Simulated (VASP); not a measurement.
# ZnIr2O4 (Fd-3m) in VASP: a series of runs

ZnIr2O4 is run at these levels: PBE, LDA, PBEsol; tasks: single point.

Program: VASP 6.6.1. These are calculated values, not measurements. Logs are shortened: lines on timing, memory, paths and dates and some standing lists are left out, and cuts for length are marked.

## (1) The cell of the first run

The structure is cubic, space group Fd-3m (No. 227). Conventional cell: a = 8.730 Å, b = 8.730 Å, c = 8.730 Å, α = 90.00°, β = 90.00°, γ = 90.00°. Zn (site symmetry -43m) has 4 O at 2.07 Å within 2.7 Å. Ir (site symmetry -3m) has 6 O at 2.09 Å within 2.8 Å. Within 2.8 Å of O (site symmetry 3m) lie 1 Zn at 2.07 Å and 3 Ir at 2.09 Å and 3 O at 2.80 Å.

## (2) Single point, PBE

File INCAR:

```
SYSTEM = ZnIr2O4
ALGO = Normal
EDIFF = 1E-6
ENCUT = 520
GGA = PE
ISIF = 2
ISMEAR = -1
LASPH = .True.
LCHARG = .False.
LREAL = .False.
LWAVE = .False.
NBANDS = 67
NELM = 80
PREC = Accurate
SIGMA = 0.02
```

File KPOINTS:

```
k-points
0
Gamma
  4 4 4
  0 0 0
```

File POSCAR:

```
ZnIr2O4
1.0
    0.0000000000      4.3648163809      4.3648163809
    4.3648163809      0.0000000000      4.3648163809
    4.3648163809      4.3648163809      0.0000000000
Zn Ir O
2 4 8
Direct
    0.7500000000      0.7500000000      0.7500000000
    0.5000000000      0.5000000000      0.5000000000
    0.1250000000      0.1250000000      0.6250000000
    0.1250000000      0.6250000000      0.1250000000
    0.6250000000      0.1250000000      0.1250000000
    0.1250000000      0.1250000000      0.1250000000
    0.3633424517      0.3633424517      0.9099726449
    0.3633424517      0.9099726449      0.3633424517
    0.9099726449      0.3633424517      0.3633424517
    0.3633424517      0.3633424517      0.3633424517
    0.8866575483      0.8866575483      0.3400273551
    0.8866575483      0.3400273551      0.8866575483
    0.3400273551      0.8866575483      0.8866575483
    0.8866575483      0.8866575483      0.8866575483
```

Potentials or basis: VASP PAW PBE potentials, release 64 (Zn, Ir, O).

Started as:

```console
cat potpaw_PBE.64/Zn/POTCAR potpaw_PBE.64/Ir/POTCAR potpaw_PBE.64/O/POTCAR > POTCAR
mpirun -np 1 vasp_std > vasp.out
```

OUTCAR:

```text
SYSTEM = ZnIr2O4
   EDIFF = 1E-6
   ENCUT = 520
   GGA = PE
   ISIF = 2
   ISMEAR = -1
   LASPH = .True.
   LREAL = .False.
   NELM = 80
   PREC = Accurate

 ion  position               nearest neighbor table
   1  0.750  0.750  0.750-  11 2.07  12 2.07  13 2.07  14 2.07
   2  0.500  0.500  0.500-   7 2.07   8 2.07   9 2.07  10 2.07
   3  0.125  0.125  0.625-  10 2.09  14 2.09   8 2.09  12 2.09  13 2.09   9 2.09   6 3.09   4 3.09
                             5 3.09   6 3.09   4 3.09   5 3.09
   4  0.125  0.625  0.125-   9 2.09  13 2.09  10 2.09  11 2.09   7 2.09  14 2.09   6 3.09   3 3.09
                             3 3.09   5 3.09   6 3.09   5 3.09
   5  0.625  0.125  0.125-   8 2.09  12 2.09  10 2.09  11 2.09   7 2.09  14 2.09   6 3.09   3 3.09
                             4 3.09   3 3.09   4 3.09   6 3.09
   6  0.125  0.125  0.125-   7 2.09  11 2.09   9 2.09   8 2.09  12 2.09  13 2.09   3 3.09   4 3.09
                             5 3.09   3 3.09   4 3.09   5 3.09
   7  0.363  0.363  0.910-   2 2.07   6 2.09   5 2.09   4 2.09
   8  0.363  0.910  0.363-   2 2.07   5 2.09   3 2.09   6 2.09
   9  0.910  0.363  0.363-   2 2.07   4 2.09   3 2.09   6 2.09
  10  0.363  0.363  0.363-   2 2.07   3 2.09   4 2.09   5 2.09
  11  0.887  0.887  0.340-   1 2.07   6 2.09   5 2.09   4 2.09
  12  0.887  0.340  0.887-   1 2.07   5 2.09   3 2.09   6 2.09
  13  0.340  0.887  0.887-   1 2.07   4 2.09   3 2.09   6 2.09
  14  0.887  0.887  0.887-   1 2.07   3 2.09   4 2.09   5 2.09

  LATTYP: Found a face centered cubic cell.
 ALAT       =     8.7296327618

  Lattice vectors:

 A1 = (   0.0000000000,   4.3648163809,   4.3648163809)
 A2 = (   4.3648163809,   0.0000000000,   4.3648163809)
 A3 = (   4.3648163809,   4.3648163809,   0.0000000000)

Analysis of symmetry for initial positions (statically):
=====================================================================
 Subroutine PRICEL returns:
 Original cell was already a primitive cell.

 Routine SETGRP: Setting up the symmetry group for a
 face centered cubic supercell.

 Subroutine GETGRP returns: Found 48 space group operations
 (whereof 24 operations were pure point group operations)
 out of a pool of 48 trial point group operations.

The static configuration has the point symmetry T_d .
 The point group associated with its full space group is O_h .

Analysis of symmetry for dynamics (positions and initial velocities):
=====================================================================
 Subroutine PRICEL returns:
 Original cell was already a primitive cell.

 Routine SETGRP: Setting up the symmetry group for a
 face centered cubic supercell.

 Subroutine GETGRP returns: Found 48 space group operations
 (whereof 24 operations were pure point group operations)
 out of a pool of 48 trial point group operations.

The dynamic configuration has the point symmetry T_d .
 The point group associated with its full space group is O_h .

 Subroutine INISYM returns: Found 48 space group operations
 (whereof 24 operations are pure point group operations),
 and found     1 'primitive' translations

----------------------------------------------------------------------------------------

                                     Primitive cell

  volume of cell :     166.3137

  direct lattice vectors                    reciprocal lattice vectors
     0.000000000  4.364816381  4.364816381    -0.114552356  0.114552356  0.114552356
     4.364816381  0.000000000  4.364816381     0.114552356 -0.114552356  0.114552356
     4.364816381  4.364816381  0.000000000     0.114552356  0.114552356 -0.114552356

  length of vectors
     6.172782523  6.172782523  6.172782523     0.198410501  0.198410501  0.198410501

  position of ions in fractional coordinates (direct lattice)
     0.750000000  0.750000000  0.750000000
     0.500000000  0.500000000  0.500000000
     0.125000000  0.125000000  0.625000000
     0.125000000  0.625000000  0.125000000
     0.625000000  0.125000000  0.125000000
     0.125000000  0.125000000  0.125000000
     0.363342452  0.363342452  0.909972645
     0.363342452  0.909972645  0.363342452
     0.909972645  0.363342452  0.363342452
     0.363342452  0.363342452  0.363342452
     0.886657548  0.886657548  0.340027355
     0.886657548  0.340027355  0.886657548
     0.340027355  0.886657548  0.886657548
     0.886657548  0.886657548  0.886657548

  ion indices of the primitive-cell ions
   primitive index   ion index
                 1           1
                 2           2
                 3           3
                 4           4
                 5           5
                 6           6
                 7           7
                 8           8
                 9           9
                10          10
                11          11
                12          12
                13          13
                14          14

----------------------------------------------------------------------------------------

 KPOINTS: k-points

Automatic generation of k-mesh.
 Grid dimensions read from file:
 generate k-points for:    4    4    4

 Generating k-lattice:

  Cartesian coordinates                     Fractional coordinates (reciprocal lattice)
    -0.028638089  0.028638089  0.028638089     0.250000000  0.000000000  0.000000000
     0.028638089 -0.028638089  0.028638089     0.000000000  0.250000000  0.000000000
     0.028638089  0.028638089 -0.028638089     0.000000000  0.000000000  0.250000000

  Length of vectors
     0.049602625  0.049602625  0.049602625

  Shift w.r.t. Gamma in fractional coordinates (k-lattice)
     0.000000000  0.000000000  0.000000000

 Subroutine IBZKPT returns following result:
 ===========================================

 Found      8 irreducible k-points:

 Following reciprocal coordinates:
            Coordinates               Weight
  0.000000  0.000000  0.000000      1.000000
  0.250000  0.000000  0.000000      8.000000
  0.500000  0.000000  0.000000      4.000000
  0.250000  0.250000  0.000000      6.000000
  0.500000  0.250000  0.000000     24.000000
 -0.250000  0.250000  0.000000     12.000000
  0.500000  0.500000  0.000000      3.000000
 -0.250000  0.500000  0.250000      6.000000
   k-points           NKPTS =      8   k-points in BZ     NKDIM =      8   number of bands    NBANDS=     67
   number of dos      NEDOS =    301   number of ions     NIONS =     14
   total plane-waves  NPLWV = 110592
   dimension x,y,z NGX =    48 NGY =   48 NGZ =   48
   dimension x,y,z NGXF=    96 NGYF=   96 NGZF=   96
   ions per type =               2   4   8
   NGX,Y,Z   is equivalent  to a cutoff of  12.93, 12.93, 12.93 a.u.
   NGXF,Y,Z  is equivalent  to a cutoff of  25.85, 25.85, 25.85 a.u.
 SYSTEM =  ZnIr2O4
   PREC   = accura    normal or accurate (medium, high low for compatibility)
   ISTART =      0    job   : 0-new  1-cont  2-samecut
   ICHARG =      2    charge: 1-file 2-atom 10-const
   ISPIN  =      1    spin polarized calculation?
   LNONCOLLINEAR =      F non collinear calculations
   LSORBIT =      F    spin-orbit coupling
   LASPH  =      T    aspherical Exc in radial PAW
   ENCUT  =  520.0 eV  38.22 Ry    6.18 a.u.  11.48 11.48 11.48*2*pi/ulx,y,z
   NELM   =     80;   NELMIN=  2; NELMDL= -5     # of ELM steps
   EDIFF  = 0.1E-05   stopping-criterion for ELM
   LREAL  =      F    real-space projection
   EDIFFG = 0.1E-04   stopping-criterion for IOM
   NSW    =      0    number of steps for IOM
   IBRION =     -1    ionic relax: 0-MD 1-quasi-New 2-CG
   NFREE  =      0    steps in history (QN), initial steepest desc. (CG)
   ISIF   =      2    stress and relaxation
   ISYM   =      2    0-nonsym 1-usesym 2-fastsym
   POTIM  = 0.5000    time-step for ionic-motion
   TEBEG  =    0.0;   TEEND  =   0.0 temperature during run
   PSTRESS=    0.0 pullay stress
   NELECT =     108.0000    total number of electrons
   NUPDOWN=      -1.0000    fix difference up-down
   EMIN   =  10.00;   EMAX   =-10.00  energy-range for DOS
   EFERMI =   0.00;   METHOD = LEGACY
   ISMEAR =    -1;   SIGMA  =   0.02  broadening in eV -4-tet -1-fermi 0-gaus
   EFERMI_NEDOS =   21; number of points for ismear=-14 and -15
   IALGO  =     38    algorithm
   IMIX   =      4    mixing-type and parameters
     AMIX     =   0.40;   BMIX     =  1.00
     AMIX_MAG =   1.60;   BMIX_MAG =  1.00
  volume/ion in A,a.u.               =      11.88        80.17
  Fermi-wavevector in a.u.,A,eV,Ry     =   1.417664  2.678997 27.344614  2.009772
  Thomas-Fermi vector in A             =   2.538871
   LORBIT       =      0    0 simple, 1 ext, 2 COOP (PROOUT), +10 PAW based schemes
   GGA     = PE    functional components
[... 5 lines left out ...]
 non-spin polarized calculation
  energy-cutoff  :      520.00
  volume of cell :      166.31
 maximum number of plane-waves:      4520
 NGX is ok and might be reduce to    48

 number of electron     108.0000002 magnetization

 Free energy of the ion-electron system (eV)
  ---------------------------------------------------
  ext. energy  EPLUGINS =         0.00000000
  ---------------------------------------------------
  free energy    TOTEN  =       -86.36641908 eV

  energy without entropy =      -86.36641871  energy(sigma->0) =      -86.36641889

 E-fermi :   5.4075     XC(G=0): -11.4944

 val. band max:        5.1449111728   @ k =   0.5000   0.5000   0.0000
 cond. band min:       5.6221216562   @ k =   0.0000   0.0000   0.0000
 fundamental gap:      0.4772104833
 Fermi energy:         5.4075385205

 k-point     1 :       0.0000    0.0000    0.0000
  band No.  band energies     occupation
      1     -15.4911      2.00000
      2     -14.5477      2.00000
      3     -14.5477      2.00000
      4     -14.5477      2.00000
      5     -14.2310      2.00000
      6     -14.0549      2.00000
[... 58 lines left out ...]
     65      10.8059      0.00000
     66      10.8059      0.00000

 k-point     2 :       0.2500    0.0000    0.0000
  band No.  band energies     occupation
      1     -15.3514      2.00000
      2     -14.5657      2.00000
      3     -14.4958      2.00000
      4     -14.4958      2.00000
      5     -14.3459      2.00000
      6     -14.1117      2.00000
[... 58 lines left out ...]
     65      10.7131      0.00000
     66      10.8920      0.00000

 k-point     3 :       0.5000    0.0000    0.0000
  band No.  band energies     occupation
      1     -15.1354      2.00000
      2     -14.6491      2.00000
      3     -14.5047      2.00000
      4     -14.4208      2.00000
      5     -14.4208      2.00000
      6     -14.1914      2.00000
[... 58 lines left out ...]
     65      10.8332      0.00000
     66      11.0188      0.00000

 k-point     4 :       0.2500    0.2500    0.0000
  band No.  band energies     occupation
      1     -15.3027      2.00000
      2     -14.5792      2.00000
      3     -14.4787      2.00000
      4     -14.4787      2.00000
      5     -14.3288      2.00000
      6     -14.1593      2.00000
[... 58 lines left out ...]
     65      10.9988      0.00000
     66      11.0049      0.00000

 k-point     5 :       0.5000    0.2500    0.0000
  band No.  band energies     occupation
      1     -15.0632      2.00000
      2     -14.6826      2.00000
      3     -14.4517      2.00000
      4     -14.4344      2.00000
      5     -14.3897      2.00000
      6     -14.2267      2.00000
[... 58 lines left out ...]
     65      10.4484      0.00000
     66      11.2946      0.00000

 k-point     6 :      -0.2500    0.2500    0.0000
  band No.  band energies     occupation
      1     -15.1565      2.00000
      2     -14.6063      2.00000
      3     -14.4680      2.00000
      4     -14.4547      2.00000
      5     -14.4229      2.00000
      6     -14.1994      2.00000
[... 58 lines left out ...]
     65      10.2153      0.00000
     66      11.2050      0.00000

 k-point     7 :       0.5000    0.5000    0.0000
  band No.  band energies     occupation
      1     -14.8744      2.00000
      2     -14.8744      2.00000
      3     -14.3323      2.00000
      4     -14.3323      2.00000
      5     -14.3224      2.00000
      6     -14.3224      2.00000
[... 58 lines left out ...]
     65      10.9075      0.00000
     66      10.9076      0.00000

 k-point     8 :      -0.2500    0.5000    0.2500
  band No.  band energies     occupation
      1     -14.8533      2.00000
      2     -14.8533      2.00000
      3     -14.4439      2.00000
      4     -14.4439      2.00000
      5     -14.3100      2.00000
      6     -14.3100      2.00000
[... 58 lines left out ...]
     65      10.4601      0.00000
     66      10.4601      0.00000
 [bands above 66 left out]

------------------------ aborting loop because EDIFF is reached ----------------------------------------

  FORCE on cell =-STRESS in cart. coord.  units (eV):
  Direction    XX          YY          ZZ          XY          YZ          ZX
  --------------------------------------------------------------------------------------
  -------------------------------------------------------------------------------------
  Total        1.4413109      1.4413109      1.4413109      0.0000000     -0.0000000      0.0000000
  in kB       13.8848218     13.8848218     13.8848218      0.0000000     -0.0000000      0.0000000
  external PRESSURE =      13.8848218 kB  Pullay stress =       0.0000000 kB

 VOLUME and BASIS-vectors are now :
 -----------------------------------------------------------------------------
  energy-cutoff  :      520.00
  volume of cell :      166.31
      direct lattice vectors                 reciprocal lattice vectors
     0.000000000  4.364816381  4.364816381    -0.114552356  0.114552356  0.114552356
     4.364816381  0.000000000  4.364816381     0.114552356 -0.114552356  0.114552356
     4.364816381  4.364816381  0.000000000     0.114552356  0.114552356 -0.114552356

 POSITION                                       TOTAL-FORCE (eV/Angst)
 -----------------------------------------------------------------------------------
      6.54722      6.54722      6.54722        -0.000000      0.000000     -0.000000
      4.36482      4.36482      4.36482        -0.000000      0.000000     -0.000000
      3.27361      3.27361      1.09120        -0.000000      0.000000     -0.000000
      3.27361      1.09120      3.27361        -0.000000      0.000000     -0.000000
      1.09120      3.27361      3.27361        -0.000000      0.000000     -0.000000
      1.09120      1.09120      1.09120        -0.000000      0.000000     -0.000000
      5.55779      5.55779      3.17185        -0.045480     -0.045480      0.045480
      5.55779      3.17185      5.55779        -0.045480      0.045480     -0.045480
      3.17185      5.55779      5.55779         0.045480     -0.045480     -0.045480
      3.17185      3.17185      3.17185         0.045480      0.045480      0.045480
      5.35425      5.35425      7.74019         0.045480      0.045480     -0.045480
      5.35425      7.74019      5.35425         0.045480     -0.045480      0.045480
      7.74019      5.35425      5.35425        -0.045480      0.045480      0.045480
      7.74019      7.74019      7.74019        -0.045480     -0.045480     -0.045480
 -----------------------------------------------------------------------------------
    total drift:                                0.000000      0.000000      0.000000

  FREE ENERGIE OF THE ION-ELECTRON SYSTEM (eV)
  ---------------------------------------------------
  free  energy   TOTEN  =       -86.3664190770 eV

  energy  without entropy=      -86.3664187090  energy(sigma->0) =      -86.36641889
```

It took 2.1 min on 1 thread of Intel Xeon Platinum 8559C (Emerald Rapids), shared host; peak memory 0.35 GiB.

Results:

```
Free energy            : -86.3664 eV
Pressure               : 1.4 GPa
Largest force          : 0.079 eV/Å
Band gap on the k mesh : 0.48 eV (least direct gap 0.60 eV)
```

Forces in eV/Å, atoms in the order of the input:
```
Zn   0.000  0.000  0.000
Zn   0.000  0.000  0.000
Ir   0.000  0.000  0.000
Ir   0.000  0.000  0.000
Ir   0.000  0.000  0.000
Ir   0.000  0.000  0.000
O   -0.045 -0.045  0.045
O   -0.045  0.045 -0.045
O    0.045 -0.045 -0.045
O    0.045  0.045  0.045
O    0.045  0.045 -0.045
O    0.045 -0.045  0.045
O   -0.045  0.045  0.045
O   -0.045 -0.045 -0.045
```

Caveat: spin-orbit coupling is left out, which moves the levels of the heavy elements.

(Continued in part 2 of 2.)
